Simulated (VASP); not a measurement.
# AgPd4 in VASP: single point with r2SCAN

Aim: the single point of AgPd4 with r2SCAN.

Everything below comes from runs of VASP 6.6.1. Logs are shortened: lines on timing, memory, paths and dates and some standing lists are left out, and cuts for length are marked.

## 1. The cell of the first run

The cell holds a slab with vacuum, 5 atoms: a = 2.764 Å, b = 3.909 Å, c = 21.528 Å, α = 90.00°, β = 90.00°, γ = 90.00°.

## 2. Single point, r2SCAN

File POSCAR:

```
AgPd4
1.0
    2.7642062009      0.0000000000      0.0000000000
    0.0000000000      3.9091778985      0.0000000000
    0.0000000000      0.0000000000     21.5284000000
Ag Pd
1 4
Direct
    0.0000000000      0.0000000000      0.3761944434
    0.5000000000      0.5000000000      0.4337628838
    0.0000000000      0.0000000000      0.4999999991
    0.5000000000      0.5000000000      0.5662371142
    0.0000000000      0.0000000000      0.6238055596
```

File INCAR.step1:

```
PREC     = Accurate       # precision mode
ENCUT    = 440            # plane-wave cutoff, eV
ISMEAR   = -1             # smearing method
SIGMA    = 0.05           # smearing width, eV
LREAL    = F              # projectors in reciprocal space
LASPH    = T              # aspherical terms in the spheres
NELM     = 120            # most SCF steps
LDIPOL   = T            
IDIPOL   = 3            
DIPOL    = 0.5 0.5 0.500
NBANDS   = 34             # bands
GGA      = PE             # functional
ALGO     = Normal         # electronic algorithm
EDIFF    = 1E-5           # SCF threshold, eV
LWAVE    = T              # write WAVECAR
LCHARG   = F              # write CHGCAR
GGA_COMPAT= F            
NELMDL   = -8
```

File INCAR.step2:

```
PREC     = Accurate       # precision mode
ENCUT    = 440            # plane-wave cutoff, eV
EDIFF    = 1E-6           # SCF threshold, eV
ISMEAR   = -1             # smearing method
SIGMA    = 0.05           # smearing width, eV
LREAL    = F              # projectors in reciprocal space
LASPH    = T              # aspherical terms in the spheres
NELM     = 120            # most SCF steps
ALGO     = Normal         # electronic algorithm
ISIF     = 2              # what is computed and relaxed
LWAVE    = F              # write WAVECAR
LCHARG   = F              # write CHGCAR
LDIPOL   = T            
IDIPOL   = 3            
DIPOL    = 0.5 0.5 0.500
METAGGA  = R2SCAN         # meta-GGA
LMIXTAU  = T            
NBANDS   = 34             # bands
ISTART   = 1            
GGA_COMPAT= F
```

File KPOINTS:

```
regular mesh
0
Gamma
  13 9 1
```

Potentials or basis: VASP PAW PBE potentials, release 64 (Ag, Pd).

Started as:

```bash
$ cat potpaw_PBE.64/Ag/POTCAR potpaw_PBE.64/Pd/POTCAR > POTCAR
$ cp INCAR.step1 INCAR
$ mpirun -np 1 vasp_std > vasp.out
$ cp INCAR.step2 INCAR
$ mpirun -np 1 vasp_std > vasp.out
```

OUTCAR:

```text
PREC = Accurate
   ENCUT = 440
   EDIFF = 1E-6
   ISMEAR = -1
   LREAL = F
   LASPH = T
   NELM = 120
   ISIF = 2
   METAGGA = R2SCAN
   ISTART = 1

 ion  position               nearest neighbor table
   1  0.000  0.000  0.376-   3 2.67   2 2.70   2 2.70   2 2.70   2 2.70
   2  0.500  0.500  0.434-   1 2.70   1 2.70   1 2.70   1 2.70   3 2.79   3 2.79   3 2.79   3 2.79
                             4 2.85
   3  0.000  0.000  0.500-   1 2.67   5 2.67   4 2.79   4 2.79   4 2.79   4 2.79   2 2.79   2 2.79
                             2 2.79   2 2.79
   4  0.500  0.500  0.566-   5 2.70   5 2.70   5 2.70   5 2.70   3 2.79   3 2.79   3 2.79   3 2.79
                             2 2.85
   5  0.000  0.000  0.624-   3 2.67   4 2.70   4 2.70   4 2.70   4 2.70

  LATTYP: Found a simple orthorhombic cell.
 ALAT       =     2.7642062009
 B/A-ratio  =     1.4142135624
 C/A-ratio  =     7.7882757057

  Lattice vectors:

 A1 = (   2.7642062009,   0.0000000000,   0.0000000000)
 A2 = (   0.0000000000,   3.9091778985,   0.0000000000)
 A3 = (   0.0000000000,   0.0000000000,  21.5284000000)

Analysis of symmetry for initial positions (statically):
=====================================================================
 Subroutine PRICEL returns:
 Original cell was already a primitive cell.

 Routine SETGRP: Setting up the symmetry group for a
 simple orthorhombic supercell.

 Subroutine GETGRP returns: Found  4 space group operations
 (whereof  4 operations were pure point group operations)
 out of a pool of  8 trial point group operations.

The static configuration has the point symmetry C_2v.

Analysis of symmetry for dynamics (positions and initial velocities):
=====================================================================
 Subroutine PRICEL returns:
 Original cell was already a primitive cell.

 Routine SETGRP: Setting up the symmetry group for a
 simple orthorhombic supercell.

 Subroutine GETGRP returns: Found  4 space group operations
 (whereof  4 operations were pure point group operations)
 out of a pool of  8 trial point group operations.

The dynamic configuration has the point symmetry C_2v.

 Subroutine INISYM returns: Found  4 space group operations
 (whereof  4 operations are pure point group operations),
 and found     1 'primitive' translations

----------------------------------------------------------------------------------------

                                     Primitive cell

[... 102 lines left out ...]
   ISIF   =      2    stress and relaxation
   ISYM   =      2    0-nonsym 1-usesym 2-fastsym
   POTIM  = 0.5000    time-step for ionic-motion
   TEBEG  =    0.0;   TEEND  =   0.0 temperature during run
   PSTRESS=    0.0 pullay stress
   NELECT =      51.0000    total number of electrons
   NUPDOWN=      -1.0000    fix difference up-down
   EMIN   =  10.00;   EMAX   =-10.00  energy-range for DOS
   EFERMI =   0.00;   METHOD = LEGACY
   ISMEAR =    -1;   SIGMA  =   0.05  broadening in eV -4-tet -1-fermi 0-gaus
   EFERMI_NEDOS =   21; number of points for ismear=-14 and -15
   IALGO  =     38    algorithm
   IMIX   =      4    mixing-type and parameters
     AMIX     =   0.40;   BMIX     =  1.00
     AMIX_MAG =   1.60;   BMIX_MAG =  1.00
  volume/ion in A,a.u.               =      46.53       313.97
  Fermi-wavevector in a.u.,A,eV,Ry     =   0.987133  1.865411 13.257947  0.974432
  Thomas-Fermi vector in A             =   2.118565
   LORBIT       =      0    0 simple, 1 ext, 2 COOP (PROOUT), +10 PAW based schemes
   METAGGA = R2SCAN    functional components
   LHFCALC =     F    Hartree Fock is set to
   AEXX    =    0.0000 exact exchange contribution
   IVDW    =     0    specifies the selected vdW correction
   LEPSILON=     F    determine dielectric tensor
   LRPA    =     F    only Hartree local field effects (RPA)
 non-spin polarized calculation
  energy-cutoff  :      440.00
  volume of cell :      232.63
 maximum number of plane-waves:      4905
 NGX is ok and might be reduce to    20

 number of electron      51.0000009 magnetization

 dipolmoment           0.000000      0.000000      0.020174 electrons x Angstroem

 Free energy of the ion-electron system (eV)
  ---------------------------------------------------
  ext. energy  EPLUGINS =         0.00000000
  ---------------------------------------------------
  free energy    TOTEN  =      -111.17039945 eV

  energy without entropy =     -111.10538066  energy(sigma->0) =     -111.13789006

 E-fermi :  -0.0262     XC(G=0):  -5.2401

 val. band max:       -0.0394790818   @ k =   0.4615   0.4444   0.0000
 cond. band min:      -0.0205016436   @ k =   0.2308   0.2222   0.0000
 fundamental gap:      0.0189774382
 Fermi energy:        -0.0262178284

 k-point     1 :       0.0000    0.0000    0.0000
  band No.  band energies     occupation
      1      -6.5167      2.00000
      2      -5.6982      2.00000
      3      -5.1506      2.00000
      4      -4.9213      2.00000
      5      -4.7841      2.00000
      6      -4.2720      2.00000
[... 877 lines left out ...]
     33       5.9418      0.00000
     34       6.5571      0.00000

 [... further k-points ...]

------------------------ aborting loop because EDIFF is reached ----------------------------------------

 vacuum level on the upper side and lower side of the slab       (xc-potential included)         0.145        -0.178

  FORCE on cell =-STRESS in cart. coord.  units (eV):
  Direction    XX          YY          ZZ          XY          YZ          ZX
  --------------------------------------------------------------------------------------
  -------------------------------------------------------------------------------------
  Total       -0.2946769      0.2336339      2.3926990      0.0000000      0.0000000      0.0000000
  in kB       -2.0295001      1.6090843     16.4790068      0.0000000      0.0000000      0.0000000
  external PRESSURE =       5.3528636 kB  Pullay stress =       0.0000000 kB

 VOLUME and BASIS-vectors are now :
 -----------------------------------------------------------------------------
  energy-cutoff  :      440.00
  volume of cell :      232.63
      direct lattice vectors                 reciprocal lattice vectors
     2.764206201  0.000000000  0.000000000     0.361767512  0.000000000  0.000000000
     0.000000000  3.909177898  0.000000000     0.000000000  0.255808261  0.000000000
     0.000000000  0.000000000 21.528400000     0.000000000  0.000000000  0.046450270

 POSITION                                       TOTAL-FORCE (eV/Angst)
 -----------------------------------------------------------------------------------
      0.00000      0.00000      8.09886         0.000000      0.000000     -1.002794
      1.38210      1.95459      9.33822         0.000000      0.000000      0.493993
      0.00000      0.00000     10.76420         0.000000      0.000000      0.320633
      1.38210      1.95459     12.19018         0.000000      0.000000      0.035966
      0.00000      0.00000     13.42954         0.000000      0.000000      0.152201
 -----------------------------------------------------------------------------------
    total drift:                               -0.000000      0.000000      0.000184

  FREE ENERGIE OF THE ION-ELECTRON SYSTEM (eV)
  ---------------------------------------------------
  free  energy   TOTEN  =      -111.1703994550 eV

  energy  without entropy=     -111.1053806596  energy(sigma->0) =     -111.13789006

 vacuum level on the upper side and lower side of the slab         4.633         4.300
```

OSZICAR.step1:

```text
N       E                     dE             d eps       ncg     rms          rms(c)
DAV:   1     0.298811546866E+03    0.29881E+03   -0.20668E+04  2388   0.110E+03
DAV:   2    -0.111515130694E+02   -0.30996E+03   -0.28963E+03  2792   0.257E+02
DAV:   3    -0.230476054568E+02   -0.11896E+02   -0.11446E+02  2668   0.507E+01
[... 18 lines left out ...]
DAV:  22    -0.217997631319E+02   -0.51344E-04   -0.30813E-05  1826   0.462E-02    0.796E-03
DAV:  23    -0.217998901888E+02   -0.12706E-03   -0.12298E-05  1718   0.206E-02    0.807E-03
DAV:  24    -0.217999306519E+02   -0.40463E-04   -0.61891E-06  1638   0.193E-02    0.474E-03
DAV:  25    -0.217999504826E+02   -0.19831E-04   -0.34510E-06  1656   0.102E-02    0.233E-03
DAV:  26    -0.217999566602E+02   -0.61776E-05   -0.87356E-07  1688   0.597E-03
   1 F= -.21799957E+02 E0= -.21764427E+02  d E =-.710587E-01
```

It took 23 min on 1 thread of Oxide Virtual Turin-like, shared host; peak memory 0.39 GiB.

What came out:

| Property | Result |
| --- | --- |
| Free energy | -111.1704 eV |
| Largest force | 1.003 eV/Å |
| Band gap on the k mesh | zero (an odd number of electrons rules out a gap without spin polarisation) |

Forces in eV/Å, atoms in the order of the input:
```
Ag   0.000  0.000 -1.003
Pd   0.000  0.000  0.494
Pd   0.000  0.000  0.321
Pd   0.000  0.000  0.036
Pd   0.000  0.000  0.152
```

Levels at points of the mesh, in eV from the Fermi level:
```tsv
k point	band 24	band 25	band 26	band 27	band 28	band 29
(0.00, 0.00, 0.00)	-0.58	-0.37	-0.32	0.23	0.24	2.33
```

Caveat: the PAW data sets were made with another functional, which shifts forces and pressure a little.
